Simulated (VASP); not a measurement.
# CaMg2 (Pm) in VASP: further runs

The runs below take CaMg2 through single point, with LDA.

Program: VASP 6.6.1. These are calculated values, not measurements. Logs are shortened: lines on timing, memory, paths and dates and some standing lists are left out, and cuts for length are marked.

### Step 1. The cell of the first run

Symmetry: Pm, No. 6, monoclinic system. The conventional cell has a = 6.005 Å, b = 5.535 Å, c = 6.005 Å, α = 90.00°, β = 120.00°, γ = 90.00°. Within 4.5 Å of Ca (site symmetry m) lie 3 Ca at 3.44 to 3.52 Å and 9 Mg at 3.46 to 3.47 Å. Ca (site symmetry m) has 9 Mg at 3.42 to 3.49 Å and 3 Ca at 3.44 to 3.52 Å within 4.5 Å. Within 4.2 Å of Mg (site symmetry m) lie 8 Mg at 3.21 to 3.60 Å and 4 Ca at 3.46 to 3.49 Å. Within 4.2 Å of Mg (site symmetry m) lie 8 Mg at 3.21 to 3.60 Å and 4 Ca at 3.44 to 3.46 Å. Mg (site symmetry m) has 8 Mg at 3.21 to 3.60 Å and 4 Ca at 3.46 Å within 4.2 Å. Mg (site symmetry m) has 6 Mg at 3.33 Å and 6 Ca at 3.42 to 3.49 Å within 4.4 Å.

### Step 2. Single point, LDA

The input, INCAR:

```
PREC = Accurate ; ENCUT = 520
EDIFF = 1E-6 ; ISMEAR = -1
SIGMA = 0.1 ; LREAL = F
LASPH = T ; NELM = 60
ALGO = Normal ; ISIF = 2
LWAVE = F ; LCHARG = T
GGA = CA ; LELF = T
LVHAR = T ; NBANDS = 23
```

The input, KPOINTS:

```
Automatic mesh
0
Gamma
  4 4 4
```

The input, POSCAR:

```
CaMg2
1.0
    6.0045540000      0.0000000000      0.0000000000
   -3.0022770000      5.2000960000      0.0000000000
    0.0000000000      0.0000000000      5.5348020000
Ca Mg
2 4
Direct
    0.3333333333      0.6666666667      0.5000000000
    0.6714742702      0.3429485404      0.5000000000
    0.6915410000      0.0000000000      0.0000000000
    0.0000000000      0.6915410000      0.0000000000
    0.3084590000      0.3084590000      0.0000000000
    0.0000000000      0.0000000000      0.5000000000
```

Potentials or basis: VASP PAW LDA potentials, release 64 (Ca_sv, Mg).

On the command line:

```
$ cat potpaw_LDA.64/Ca_sv/POTCAR potpaw_LDA.64/Mg/POTCAR > POTCAR
$ mpirun -np 1 vasp_std > vasp.out
```

OUTCAR:

```text
PREC = Accurate
   ENCUT = 520
   EDIFF = 1E-6
   ISMEAR = -1
   LREAL = F
   LASPH = T
   NELM = 60
   ISIF = 2
   GGA = CA

 ion  position               nearest neighbor table
   1  0.333  0.667  0.500-
   2  0.671  0.343  0.500-
   3  0.692  0.000  0.000-   5 3.21   4 3.21   6 3.33   6 3.33   4 3.60   5 3.60   5 3.60   4 3.60

   4  0.000  0.692  0.000-   5 3.21   3 3.21   6 3.33   6 3.33   3 3.60   5 3.60   5 3.60   3 3.60

   5  0.308  0.308  0.000-   4 3.21   3 3.21   6 3.33   6 3.33   3 3.60   4 3.60   4 3.60   3 3.60

   6  0.000  0.000  0.500-   4 3.33   5 3.33   4 3.33   5 3.33   3 3.33   3 3.33

  LATTYP: Found a hexagonal cell.
 ALAT       =     6.0045540000
 C/A-ratio  =     0.9217673786

  Lattice vectors:

 A1 = (   6.0045540000,   0.0000000000,   0.0000000000)
 A2 = (  -3.0022770000,   5.2000960000,   0.0000000000)
 A3 = (   0.0000000000,   0.0000000000,   5.5348020000)

Analysis of symmetry for initial positions (statically):
=====================================================================
 Subroutine PRICEL returns:
 Original cell was already a primitive cell.

 Routine SETGRP: Setting up the symmetry group for a
 hexagonal supercell.

 Subroutine GETGRP returns: Found  2 space group operations
 (whereof  2 operations were pure point group operations)
 out of a pool of 24 trial point group operations.

The static configuration has the point symmetry C_1h.

Analysis of symmetry for dynamics (positions and initial velocities):
=====================================================================
 Subroutine PRICEL returns:
 Original cell was already a primitive cell.

 Routine SETGRP: Setting up the symmetry group for a
 hexagonal supercell.

 Subroutine GETGRP returns: Found  2 space group operations
 (whereof  2 operations were pure point group operations)
 out of a pool of 24 trial point group operations.

The dynamic configuration has the point symmetry C_1h.

 Subroutine INISYM returns: Found  2 space group operations
 (whereof  2 operations are pure point group operations),
 and found     1 'primitive' translations

----------------------------------------------------------------------------------------

                                     Primitive cell

  volume of cell :     172.8201

  direct lattice vectors                    reciprocal lattice vectors
     6.004554000  0.000000000  0.000000000     0.166540263  0.096152071  0.000000000
    -3.002277000  5.200096000  0.000000000     0.000000000  0.192304142  0.000000000
     0.000000000  0.000000000  5.534802000     0.000000000  0.000000000  0.180674937

  length of vectors
     6.004554000  6.004553738  5.534802000     0.192304134  0.192304142  0.180674937

  position of ions in fractional coordinates (direct lattice)
     0.333333333  0.666666667  0.500000000
     0.671474270  0.342948540  0.500000000
     0.691541000  0.000000000  0.000000000
     1.000000000  0.691541000  0.000000000
     0.308459000  0.308459000  0.000000000
     0.000000000  0.000000000  0.500000000

  ion indices of the primitive-cell ions
   primitive index   ion index
                 1           1
                 2           2
                 3           3
                 4           4
                 5           5
                 6           6

----------------------------------------------------------------------------------------

 KPOINTS: Automatic mesh

Automatic generation of k-mesh.
 Grid dimensions read from file:
 generate k-points for:    4    4    4

 Generating k-lattice:

  Cartesian coordinates                     Fractional coordinates (reciprocal lattice)
     0.041635066  0.024038018  0.000000000     0.250000000 -0.000000000  0.000000000
     0.000000000  0.048076036  0.000000000     0.000000000  0.250000000  0.000000000
     0.000000000  0.000000000  0.045168734     0.000000000  0.000000000  0.250000000

  Length of vectors
     0.048076033  0.048076036  0.045168734

  Shift w.r.t. Gamma in fractional coordinates (k-lattice)
     0.000000000  0.000000000  0.000000000

 Subroutine IBZKPT returns following result:
 ===========================================

 Found     30 irreducible k-points:

 Following reciprocal coordinates:
            Coordinates               Weight
  0.000000  0.000000  0.000000      1.000000
  0.250000 -0.000000  0.000000      2.000000
  0.000000  0.250000  0.000000      2.000000
 -0.250000  0.250000  0.000000      2.000000
  0.500000 -0.000000  0.000000      1.000000
  0.000000  0.500000  0.000000      1.000000
[... 16 lines left out ...]
  0.000000  0.250000  0.500000      2.000000
 -0.250000  0.250000  0.500000      2.000000
 [... further k-points ...]
   k-points           NKPTS =     30   k-points in BZ     NKDIM =     30   number of bands    NBANDS=     23
   number of dos      NEDOS =    301   number of ions     NIONS =      6
   total plane-waves  NPLWV =  96768
   dimension x,y,z NGX =    48 NGY =   48 NGZ =   42
   dimension x,y,z NGXF=    96 NGYF=   96 NGZF=   84
   ions per type =               2   4
   NGX,Y,Z   is equivalent  to a cutoff of  13.29, 13.29, 12.62 a.u.
   NGXF,Y,Z  is equivalent  to a cutoff of  26.58, 26.58, 25.23 a.u.
 SYSTEM =  unknown system
   PREC   = accura    normal or accurate (medium, high low for compatibility)
   ISTART =      0    job   : 0-new  1-cont  2-samecut
   ICHARG =      2    charge: 1-file 2-atom 10-const
   ISPIN  =      1    spin polarized calculation?
   LNONCOLLINEAR =      F non collinear calculations
   LSORBIT =      F    spin-orbit coupling
   LASPH  =      T    aspherical Exc in radial PAW
   ENCUT  =  520.0 eV  38.22 Ry    6.18 a.u.  11.16 11.16 10.29*2*pi/ulx,y,z
   NELM   =     60;   NELMIN=  2; NELMDL= -5     # of ELM steps
   EDIFF  = 0.1E-05   stopping-criterion for ELM
   LREAL  =      F    real-space projection
   EDIFFG = 0.1E-04   stopping-criterion for IOM
   NSW    =      0    number of steps for IOM
   IBRION =     -1    ionic relax: 0-MD 1-quasi-New 2-CG
   NFREE  =      0    steps in history (QN), initial steepest desc. (CG)
   ISIF   =      2    stress and relaxation
   ISYM   =      2    0-nonsym 1-usesym 2-fastsym
   POTIM  = 0.5000    time-step for ionic-motion
   TEBEG  =    0.0;   TEEND  =   0.0 temperature during run
   PSTRESS=    0.0 pullay stress
   NELECT =      28.0000    total number of electrons
   NUPDOWN=      -1.0000    fix difference up-down
   EMIN   =  10.00;   EMAX   =-10.00  energy-range for DOS
   EFERMI =   0.00;   METHOD = LEGACY
   ISMEAR =    -1;   SIGMA  =   0.10  broadening in eV -4-tet -1-fermi 0-gaus
   EFERMI_NEDOS =   21; number of points for ismear=-14 and -15
   IALGO  =     38    algorithm
   IMIX   =      4    mixing-type and parameters
     AMIX     =   0.40;   BMIX     =  1.00
     AMIX_MAG =   1.60;   BMIX_MAG =  1.00
  volume/ion in A,a.u.               =      28.80       194.37
  Fermi-wavevector in a.u.,A,eV,Ry     =   0.892475  1.686533 10.837201  0.796512
  Thomas-Fermi vector in A             =   2.014429
   LORBIT       =      0    0 simple, 1 ext, 2 COOP (PROOUT), +10 PAW based schemes
   GGA     = CA    functional components
   LHFCALC =     F    Hartree Fock is set to
   AEXX    =    0.0000 exact exchange contribution
   IVDW    =     0    specifies the selected vdW correction
   LEPSILON=     F    determine dielectric tensor
   LRPA    =     F    only Hartree local field effects (RPA)
 non-spin polarized calculation
  energy-cutoff  :      520.00
  volume of cell :      172.82
 maximum number of plane-waves:      4676
 NGX is ok and might be reduce to    48
   NGX = 23   NGY = 23   NGZ = 21

 number of electron      27.9999998 magnetization

 Free energy of the ion-electron system (eV)
  ---------------------------------------------------
  ext. energy  EPLUGINS =         0.00000000
  ---------------------------------------------------
  free energy    TOTEN  =       -11.81515076 eV

  energy without entropy =      -11.70986881  energy(sigma->0) =      -11.76250979

 E-fermi :   2.0935     XC(G=0):  -8.4243

 val. band max:        2.0487222725   @ k =   0.0000   0.0000   0.2500
 cond. band min:       2.0934561016   @ k =   0.0000   0.0000   0.0000
 fundamental gap:      0.0447338291
 Fermi energy:         2.0934503678

 k-point     1 :       0.0000    0.0000    0.0000
  band No.  band energies     occupation
      1     -39.0236      2.00000
      2     -38.9886      2.00000
      3     -20.4372      2.00000
      4     -20.4142      2.00000
      5     -20.3248      2.00000
      6     -20.2810      2.00000
[... 15 lines left out ...]
     22       4.9198      0.00000
     23       4.9281      0.00000

 k-point     2 :       0.2500   -0.0000    0.0000
  band No.  band energies     occupation
      1     -39.0190      2.00000
      2     -38.9933      2.00000
      3     -20.4322      2.00000
      4     -20.4103      2.00000
      5     -20.3190      2.00000
      6     -20.2868      2.00000
[... 15 lines left out ...]
     22       4.9498      0.00000
     23       5.0694      0.00000

 k-point     3 :       0.0000    0.2500    0.0000
  band No.  band energies     occupation
      1     -39.0197      2.00000
      2     -38.9926      2.00000
      3     -20.4437      2.00000
      4     -20.3979      2.00000
      5     -20.3197      2.00000
      6     -20.2861      2.00000
[... 15 lines left out ...]
     22       4.9091      0.00000
     23       5.0938      0.00000
[... 495 lines left out ...]
 k-point    23 :       0.0000    0.2500    0.5000
  band No.  band energies     occupation
      1     -39.0197      2.00000
      2     -38.9926      2.00000
      3     -20.4435      2.00000
      4     -20.3977      2.00000
      5     -20.3219      2.00000
      6     -20.2875      2.00000
[... 15 lines left out ...]
     22       4.6865      0.00000
     23       5.4588      0.00000

 k-point    24 :      -0.2500    0.2500    0.5000
  band No.  band energies     occupation
      1     -39.0190      2.00000
      2     -38.9933      2.00000
      3     -20.4312      2.00000
      4     -20.4109      2.00000
      5     -20.3212      2.00000
      6     -20.2882      2.00000
[... 15 lines left out ...]
     22       4.6898      0.00000
     23       5.5051      0.00000

 [... further k-points ...]
[... 5 lines left out ...]
  --------------------------------------------------------------------------------------
  -------------------------------------------------------------------------------------
  Total       -2.1196576     -2.2757645     -2.8347476      0.0787339      0.0000000      0.0000000
  in kB      -19.6508838    -21.0981168    -26.2803271      0.7299248      0.0000000      0.0000000
  external PRESSURE =     -22.3431092 kB  Pullay stress =       0.0000000 kB

 VOLUME and BASIS-vectors are now :
 -----------------------------------------------------------------------------
  energy-cutoff  :      520.00
  volume of cell :      172.82
      direct lattice vectors                 reciprocal lattice vectors
     6.004554000  0.000000000  0.000000000     0.166540263  0.096152071  0.000000000
    -3.002277000  5.200096000  0.000000000     0.000000000  0.192304142  0.000000000
     0.000000000  0.000000000  5.534802000     0.000000000  0.000000000  0.180674937

 POSITION                                       TOTAL-FORCE (eV/Angst)
 -----------------------------------------------------------------------------------
     -0.00000      3.46673      2.76740        -0.010372      0.077190      0.000000
      3.00228      1.78337      2.76740        -0.001712     -0.155693      0.000000
      4.15240      0.00000      0.00000        -0.010927      0.012392      0.000000
     -2.07620      3.59608      0.00000         0.008899      0.012162      0.000000
      0.92608      1.60402      0.00000         0.006010      0.009002      0.000000
      0.00000      0.00000      2.76740         0.008102      0.044948      0.000000
 -----------------------------------------------------------------------------------
    total drift:                               -0.000006     -0.000072     -0.000000

  FREE ENERGIE OF THE ION-ELECTRON SYSTEM (eV)
  ---------------------------------------------------
  free  energy   TOTEN  =       -11.8151507626 eV

  energy  without entropy=      -11.7098688087  energy(sigma->0) =      -11.76250979
```

Wall time 90 s (1 thread of Intel Xeon Platinum 8259CL at 2.50GHz (Skylake/Cascade Lake), shared host); peak memory 0.3 GiB.

Results:

| Item | Value |
| --- | --- |
| Free energy | -11.8152 eV |
| Pressure | -2.2 GPa |
| Largest force | 0.156 eV/Å |
| Band gap on the k mesh | zero (band 14 reaches 2.29 eV, above the bottom of band 15 at 1.83 eV) |

Forces on the atoms (eV/Å):
```
Ca  -0.010  0.077  0.000
Ca  -0.002 -0.156  0.000
Mg  -0.011  0.012  0.000
Mg   0.009  0.012  0.000
Mg   0.006  0.009  0.000
Mg   0.008  0.045  0.000
```

Levels at points of the mesh, in eV from the Fermi level:
| k point | band 10 | band 11 | band 12 | band 13 | band 14 | band 15 | band 16 | band 17 | band 18 | band 19 |
| --- | --- | --- | --- | --- | --- | --- | --- | --- | --- | --- |
| (0.00, 0.00, 0.00) | -1.43 | -0.92 | -0.92 | -0.78 | -0.16 | 0.00 | 0.00 | 0.05 | 1.25 | 1.33 |
| (0.50, 0.00, 0.00) | -3.98 | -1.75 | -1.39 | -0.48 | 0.16 | 0.44 | 0.55 | 0.76 | 1.11 | 1.25 |
| (0.00, 0.50, 0.00) | -3.99 | -1.73 | -1.39 | -0.47 | 0.13 | 0.45 | 0.55 | 0.73 | 1.18 | 1.27 |
| (0.50, 0.50, 0.00) | -3.98 | -1.74 | -1.40 | -0.47 | 0.16 | 0.44 | 0.55 | 0.74 | 1.10 | 1.24 |
| (0.00, 0.00, 0.50) | -4.10 | -0.17 | -0.17 | -0.16 | -0.12 | 0.16 | 0.30 | 0.35 | 1.08 | 1.23 |
| (0.50, 0.00, 0.50) | -3.10 | -3.03 | -2.20 | -1.18 | -0.61 | -0.26 | 0.19 | 1.37 | 2.13 | 2.24 |
| (0.00, 0.50, 0.50) | -3.11 | -3.02 | -2.21 | -1.19 | -0.61 | -0.23 | 0.20 | 1.43 | 2.10 | 2.29 |
| (0.50, 0.50, 0.50) | -3.10 | -3.03 | -2.20 | -1.19 | -0.61 | -0.24 | 0.17 | 1.36 | 2.13 | 2.25 |

### Step 3. Single point, LDA

The input, INCAR:

```
PREC = Accurate
ENCUT = 520
EDIFF = 1E-6
ISMEAR = -1
SIGMA = 0.1
LREAL = False
LASPH = True
NELM = 60
ALGO = Normal
ISIF = 2
LWAVE = False
LCHARG = False
GGA = CA
NBANDS = 23
```

The input, KPOINTS:

```
regular mesh
0
Gamma
  4 4 4
```

Changes to POSCAR since step 2:

```diff
@@ -9,3 +9,3 @@
     0.3333333333      0.6666666667      0.5000000000
-    0.6714742702      0.3429485404      0.5000000000
+    0.6762818738      0.3525637475      0.5000000000
     0.6915410000      0.0000000000      0.0000000000
```

Potentials or basis: VASP PAW LDA potentials, release 64 (Ca_sv, Mg).

On the command line:

```
$ cat potpaw_LDA.64/Ca_sv/POTCAR potpaw_LDA.64/Mg/POTCAR > POTCAR
$ mpirun -np 1 vasp_std > vasp.out
```

It took 86 s on 1 thread of Intel Xeon Platinum 8259CL at 2.50GHz (Skylake/Cascade Lake), shared host; peak memory 0.3 GiB.

It converged, with:

| Quantity | Value |
| --- | --- |
| Free energy | -11.8035 eV |
| Pressure | -2.2 GPa |
| Largest force | 0.311 eV/Å |
| Band gap on the k mesh | zero (band 14 reaches 2.29 eV, above the bottom of band 15 at 1.81 eV) |

Forces on the atoms (eV/Å):
```
Ca  -0.021  0.148  0.000
Ca  -0.007 -0.310  0.000
Mg  -0.015  0.024  0.000
Mg   0.016  0.030  0.000
Mg   0.010  0.013  0.000
Mg   0.016  0.095  0.000
```

Stress tensor (GPa, compression positive):
```
-1.88  0.15  0.00
 0.15 -2.15  0.00
 0.00  0.00 -2.62
```

Levels at points of the mesh, in eV from the Fermi level:
```tsv
k point	band 11	band 12	band 13	band 14	band 15	band 16	band 17	band 18
(0.00, 0.00, 0.00)	-0.92	-0.91	-0.78	-0.16	0.00	0.01	0.05	1.21
(0.50, 0.00, 0.00)	-1.75	-1.39	-0.48	0.17	0.43	0.55	0.77	1.09
(0.00, 0.50, 0.00)	-1.73	-1.39	-0.47	0.12	0.47	0.55	0.72	1.23
(0.50, 0.50, 0.00)	-1.73	-1.41	-0.47	0.17	0.44	0.55	0.75	1.06
(0.00, 0.00, 0.50)	-0.20	-0.17	-0.16	-0.09	0.16	0.28	0.38	1.07
(0.50, 0.00, 0.50)	-3.03	-2.19	-1.18	-0.61	-0.28	0.20	1.35	2.14
(0.00, 0.50, 0.50)	-3.01	-2.22	-1.20	-0.60	-0.22	0.21	1.48	2.07
(0.50, 0.50, 0.50)	-3.03	-2.19	-1.19	-0.61	-0.23	0.15	1.34	2.14
```
